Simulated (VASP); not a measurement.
# LaSi7O15 (a cell with a defect) in VASP: further runs, part 2 of 2

VASP 6.6.1.

### 3 Single point, PBE

Contents of INCAR:

```
SYSTEM = LaSi7O15
PREC     = Accurate       ! precision mode
ENCUT    = 520            ! plane-wave cutoff, eV
EDIFF    = 1E-6           ! SCF threshold, eV
ISMEAR   = -1             ! smearing method
SIGMA    = 0.01           ! smearing width, eV
LREAL    = .False.        ! projectors in reciprocal space
LASPH    = .True.         ! aspherical terms in the spheres
NELM     = 200            ! most SCF steps
ALGO     = Normal         ! electronic algorithm
ISIF     = 2              ! what is computed and relaxed
LWAVE    = .False.        ! write WAVECAR
LCHARG   = .False.        ! write CHGCAR
GGA      = PE             ! functional
NBANDS   = 82             ! bands
NELECT   = 128.0        
GGA_COMPAT= .False.      
LMAXMIX  = 6              ! l up to which the mixer works
```

Contents of KPOINTS:

```
regular mesh
0
Gamma
  1 1 1
  0 0 0
```

Contents of POSCAR:

```
LaSi7O15
1.0
    0.0000000000      5.0813926900      7.0944098900
    5.0813926900      0.0000000000      7.0944098900
    5.0813926900      5.0813926900      0.0000000000
Si La O
7 1 15
Direct
    0.2406291970      0.2501802738      0.4610787808
    0.7626419577      0.7326247792      0.9370734435
   -0.1372287459      0.7201724478      0.2986003373
    0.5954256107      0.1503231530      0.6035986759
    0.4229501223      0.8790451661      0.3013614633
    0.9599081220      0.2872050941      0.8925053836
    0.0076156940     -0.0217258584      0.3252716828
    0.4393380321      0.5514691617      0.8076610648
    0.1494502453      0.1723791475      0.6995526162
    0.5380762493      0.7846323289      0.0919436084
    0.9347794720      0.8518217475      0.3061468073
    0.4486767574      0.2218911224      0.4525608118
    0.8742394858      0.7585416854      1.0498061106
    0.2332472396      0.8413809297      0.4155259974
    0.7370414592      0.3621114794      0.8796268006
    0.0530104715      0.1020348311      0.0945799434
    0.6276301308      0.7513008675      0.4196881713
    0.3059525020      0.1215792873      0.2947498373
    0.9245699855      0.4977098116      0.8927661330
    0.4599318539      0.3197081883      0.7493422176
    0.8042218107      0.1453315330      0.4695223438
    0.0504666736      0.4858758794      0.3812786712
    0.6945951824      0.9062953174      0.7254798127
```

Potentials or basis: VASP PAW PBE potentials, release 64 (Si, La, O).

Run with:

```
cat potpaw_PBE.64/Si/POTCAR potpaw_PBE.64/La/POTCAR potpaw_PBE.64/O/POTCAR > POTCAR
mpirun -np 1 vasp_gam > vasp.out
```

OUTCAR:

```text
SYSTEM = LaSi7O15
   PREC = Accurate
   ENCUT = 520
   EDIFF = 1E-6
   ISMEAR = -1
   LREAL = .False.
   LASPH = .True.
   NELM = 200
   ISIF = 2
   GGA = PE
   NELECT = 128.0

 ion  position               nearest neighbor table
   1  0.241  0.250  0.461-  22 1.62   9 1.63  12 1.64  18 1.65   5 3.01   6 3.04   4 3.12
   2  0.763  0.733  0.937-  23 1.62  19 1.62  10 1.65  13 1.66   5 2.94   3 3.01   4 3.13   6 3.15

   3  0.863  0.720  0.299-  22 1.61  13 1.65  11 1.66  17 1.74   2 3.01   5 3.10
   4  0.595  0.150  0.604-  20 1.62  23 1.64  21 1.65  12 1.65   7 2.93   1 3.12   2 3.13
   5  0.423  0.879  0.301-  18 1.62  10 1.62  14 1.70  17 1.73   2 2.94   1 3.01   7 3.06   3 3.10

   6  0.960  0.287  0.893-  15 1.62  16 1.64  19 1.65   9 1.65   1 3.04   7 3.13   2 3.15
   7  0.008  0.978  0.325-  16 1.62  21 1.63  11 1.66  14 1.74   4 2.93   5 3.06   6 3.13
   8  0.439  0.551  0.808-  20 2.11  15 2.12
   9  0.149  0.172  0.700-   1 1.63   6 1.65
  10  0.538  0.785  0.092-   5 1.62   2 1.65
  11  0.935  0.852  0.306-   3 1.66   7 1.66
  12  0.449  0.222  0.453-   1 1.64   4 1.65
  13  0.874  0.759  0.050-   3 1.65   2 1.66
[... 8 lines left out ...]
  22  0.050  0.486  0.381-   3 1.61   1 1.62
  23  0.695  0.906  0.725-   2 1.62   4 1.64

  LATTYP: Found a body centered tetragonal cell.
 ALAT       =     7.1861744579
 C/A-ratio  =     1.9744608015

  Lattice vectors:

 A1 = (  -5.0813926900,   0.0000000000,   7.0944098900)
 A2 = (   5.0813926900,   0.0000000000,   7.0944098900)
 A3 = (   0.0000000000,   5.0813926900,  -7.0944098900)

Analysis of symmetry for initial positions (statically):
=====================================================================
 Subroutine PRICEL returns:
 Original cell was already a primitive cell.

 Routine SETGRP: Setting up the symmetry group for a
 body centered tetragonal supercell.

 Subroutine GETGRP returns: Found  1 space group operations
 (whereof  1 operations were pure point group operations)
 out of a pool of 16 trial point group operations.

The static configuration has the point symmetry C_1 .

Analysis of symmetry for dynamics (positions and initial velocities):
=====================================================================
[... 156 lines left out ...]
   IVDW    =     0    specifies the selected vdW correction
   LEPSILON=     F    determine dielectric tensor
   LRPA    =     F    only Hartree local field effects (RPA)
 non-spin polarized calculation
  energy-cutoff  :      520.00
  volume of cell :      366.36
 maximum number of plane-waves:      4932
 NGX is ok and might be reduce to    70
   NGX = 33   NGY = 33   NGZ = 27

 number of electron     128.0000009 magnetization

 Free energy of the ion-electron system (eV)
  ---------------------------------------------------
  ext. energy  EPLUGINS =         0.00000000
  ---------------------------------------------------
  free energy    TOTEN  =      -183.13919427 eV

  energy without entropy =     -183.13919427  energy(sigma->0) =     -183.13919427

 E-fermi :   0.8136     XC(G=0):  -8.2182

 val. band max:        0.4688025381   @ k =   0.0000   0.0000   0.0000
 cond. band min:       4.6666010911   @ k =   0.0000   0.0000   0.0000
 fundamental gap:      4.1977985531
 Fermi energy:         0.8135527576

 k-point     1 :       0.0000    0.0000    0.0000
  band No.  band energies     occupation
      1     -29.9405      2.00000
      2     -18.8193      2.00000
      3     -18.0513      2.00000
      4     -17.9713      2.00000
      5     -17.8492      2.00000
      6     -17.7354      2.00000
[... 68 lines left out ...]
     75       6.7221      0.00000
     76       7.1143      0.00000
 [bands above 76 left out]

------------------------ aborting loop because EDIFF is reached ----------------------------------------

  FORCE on cell =-STRESS in cart. coord.  units (eV):
  Direction    XX          YY          ZZ          XY          YZ          ZX
  --------------------------------------------------------------------------------------
  -------------------------------------------------------------------------------------
  Total       -8.7453327    -17.6942597    -16.9221935      3.5323347    -10.8178863     -0.4200526
  in kB      -38.2450409    -77.3804391    -74.0040434     15.4475867    -47.3087209     -1.8369717
  external PRESSURE =     -63.2098412 kB  Pullay stress =       0.0000000 kB

 VOLUME and BASIS-vectors are now :
 -----------------------------------------------------------------------------
  energy-cutoff  :      520.00
  volume of cell :      366.36
      direct lattice vectors                 reciprocal lattice vectors
     0.000000000  5.081392690  7.094409890    -0.098398221  0.098398221  0.070478025
     5.081392690  0.000000000  7.094409890     0.098398221 -0.098398221  0.070478025
     5.081392690  5.081392690  0.000000000     0.098398221  0.098398221 -0.070478025

 POSITION                                       TOTAL-FORCE (eV/Angst)
 -----------------------------------------------------------------------------------
      3.61419      3.56565      3.48200        -0.009632     -0.044764      0.013605
      8.48439      8.63692     10.60804        -0.050948     -0.010018      0.017461
      5.17678      5.90139     11.23005         0.008293      0.045914      0.031545
      3.83097      6.09271      5.29065        -0.036067      0.000203     -0.020205
      5.99811      3.68051      9.23689         0.011798     -0.017272     -0.034922
      5.99457      9.41284      8.84753        -0.014084      0.062924      0.028292
[... 15 lines left out ...]
      4.40635      2.19387      3.80503        -0.000451      0.011488     -0.003849
      8.29169      7.21596     11.35737         0.015122     -0.023808      0.018464
 -----------------------------------------------------------------------------------
    total drift:                               -0.001224      0.001242     -0.000489

  FREE ENERGIE OF THE ION-ELECTRON SYSTEM (eV)
  ---------------------------------------------------
  free  energy   TOTEN  =      -183.1391942650 eV

  energy  without entropy=     -183.1391942650  energy(sigma->0) =     -183.13919427
```

stdout:

```text
POSCAR found type information on POSCAR SiLaO
 POSCAR found :  3 types and      23 ions
 scaLAPACK will be used
 -----------------------------------------------------------------------------
|                                                                             |
|                                                                             |
|     You have a (more or less) 'large supercell' and for larger cells it     |
|     might be more efficient to use real-space projection operators.         |
|     Therefore, try LREAL= Auto in the INCAR file.                           |
|     Mind: For very accurate calculation, you might also keep the            |
|     reciprocal projection scheme (i.e. LREAL=.FALSE.).                      |
|                                                                             |
 -----------------------------------------------------------------------------

 LDA part: xc-table for (Slater+PW92), standard interpolation
 POSCAR, INCAR and KPOINTS ok, starting setup
 FFT: planning ... GRIDC
 FFT: planning ... GRID_SOFT
 FFT: planning ... GRID
 WAVECAR not read
 entering main loop
 the old and the new charge density differ
 old charge density:   129.00000 new  128.00000
    0.380E+01
```

Wall time 73 s (1 thread of Intel Xeon Platinum 8488C (Sapphire Rapids), shared host); peak memory 0.56 GiB.

Results:

| Item | Value |
| --- | --- |
| Free energy | -183.1392 eV |
| Largest force | 0.101 eV/Å |

Forces in eV/Å, atoms in the order of the input:
```
Si  -0.010 -0.045  0.014
Si  -0.051 -0.010  0.017
Si   0.008  0.046  0.032
Si  -0.036  0.000 -0.020
Si   0.012 -0.017 -0.035
Si  -0.014  0.063  0.028
Si  -0.042  0.023 -0.005
La  -0.029  0.034 -0.013
O    0.007  0.001 -0.005
O   -0.013 -0.001 -0.001
O    0.017  0.003  0.004
O    0.001  0.010  0.003
O   -0.007 -0.016  0.000
O    0.008  0.001 -0.014
O    0.023 -0.087 -0.045
O    0.001 -0.013  0.007
O    0.005  0.007 -0.004
O    0.008  0.009  0.004
O   -0.016 -0.001 -0.023
O    0.087  0.006  0.044
O    0.026 -0.001 -0.002
O    0.000  0.011 -0.004
O    0.015 -0.024  0.018
```

Caveat: the k points lie up to 0.98 Å⁻¹ apart; the cell carries a net charge on a neutralising background, which shifts energy and pressure; the cell is charged against a uniform background, so pressure and absolute levels hang on convention; spin-orbit coupling is left out, which moves the levels of the heavy elements.

### 4 Single point, PBE

Contents of INCAR:

```
SYSTEM = LaSi7O15
  PREC = Accurate
  ENCUT = 520
  EDIFF = 1E-6
  ISMEAR = -1
  SIGMA = 0.01
  LREAL = .False.
  LASPH = .True.
  NELM = 200
  ALGO = Normal
  ISIF = 2
  LWAVE = .False.
  LCHARG = .True.
  GGA = PE
  LELF = .True.
  LVHAR = .True.
  NBANDS = 82
  NELECT = 128.0
  GGA_COMPAT = .False.
  LMAXMIX = 6
```

KPOINTS is that of step 3.

Contents of POSCAR:

```
LaSi7O15
1.0
    0.0000000000      5.0813926900      7.0944098900
    5.0813926900      0.0000000000      7.0944098900
    5.0813926900      5.0813926900      0.0000000000
Si La O
7 1 15
Direct
    0.2433225672      0.2540725728      0.4472483480
    0.7443156140      0.7447099940      0.9583303982
    0.0189586408      0.7069434539      0.1693375721
    0.6827129396      0.0398153721      0.5059533117
    0.4104339071      0.8549781764      0.3421524867
    0.9635558024      0.3047608215      0.8935862403
    0.0106095575      0.0077282608      0.3181975436
    0.4893249889      0.4931162723      0.7773452711
    0.1483505011      0.2125742326      0.6925168085
    0.5303700092      0.7847973048      0.1168131944
    0.9017736306      0.8918415110      0.3208400068
    0.4687719505      0.2052760781      0.4249647231
    0.8347065617      0.8026681010      1.0586383512
    0.2116819984      0.8355511211      0.4249773188
    0.7562489025      0.3411176327      0.9015348025
    0.0657011869      0.1240383433      0.0954981240
    0.5504028297      0.7037281182      0.5151886981
    0.3000382816      0.1029082699      0.3165836155
    0.9234163090      0.5123077552      0.9091519588
    0.2166732954      0.6904808019      1.0089137395
    0.7898368075      0.1520905837      0.4770619332
    0.0771071193      0.4945928618      0.3439847212
    0.6749755875      0.9058658319      0.7361109861
```

Run with:

```
cat potpaw_PBE.64/Si/POTCAR potpaw_PBE.64/La/POTCAR potpaw_PBE.64/O/POTCAR > POTCAR
mpirun -np 1 vasp_gam > vasp.out
```

It took 1.8 min on 1 thread of Intel Xeon Platinum 8488C (Sapphire Rapids), shared host; peak memory 0.55 GiB.

Results (log left out):

```
Free energy   : -183.1543 eV
Largest force : 0.118 eV/Å
```

Forces in eV/Å, atoms in the order of the input:
```
Si   0.000 -0.011  0.011
Si  -0.006 -0.044  0.016
Si   0.085 -0.008 -0.048
Si   0.003 -0.014 -0.040
Si  -0.004 -0.066 -0.004
Si  -0.030  0.072  0.048
Si  -0.018  0.012  0.016
La   0.016  0.022  0.035
O    0.017 -0.009  0.003
O    0.006  0.007 -0.005
O   -0.024 -0.004 -0.013
O    0.002 -0.022 -0.024
O   -0.006  0.000 -0.011
O   -0.004  0.034 -0.004
O    0.013 -0.082 -0.062
O   -0.001 -0.040  0.012
O    0.012  0.097 -0.030
O   -0.012  0.011 -0.011
O   -0.013  0.001 -0.013
O   -0.087  0.016  0.079
O    0.059  0.003  0.029
O   -0.002 -0.001  0.014
O   -0.007  0.026  0.000
```

Levels at points of the mesh, in eV from the Fermi level:
```tsv
k point	band 61	band 62	band 63	band 64	band 65	band 66	band 67	band 68
(0.00, 0.00, 0.00)	-0.76	-0.49	-0.38	-0.36	4.21	4.99	5.00	5.01
```

Caveat: the k points lie up to 0.98 Å⁻¹ apart; the cell carries a net charge on a neutralising background, which shifts energy and pressure; the cell is charged against a uniform background, so pressure and absolute levels hang on convention; spin-orbit coupling is left out, which moves the levels of the heavy elements.
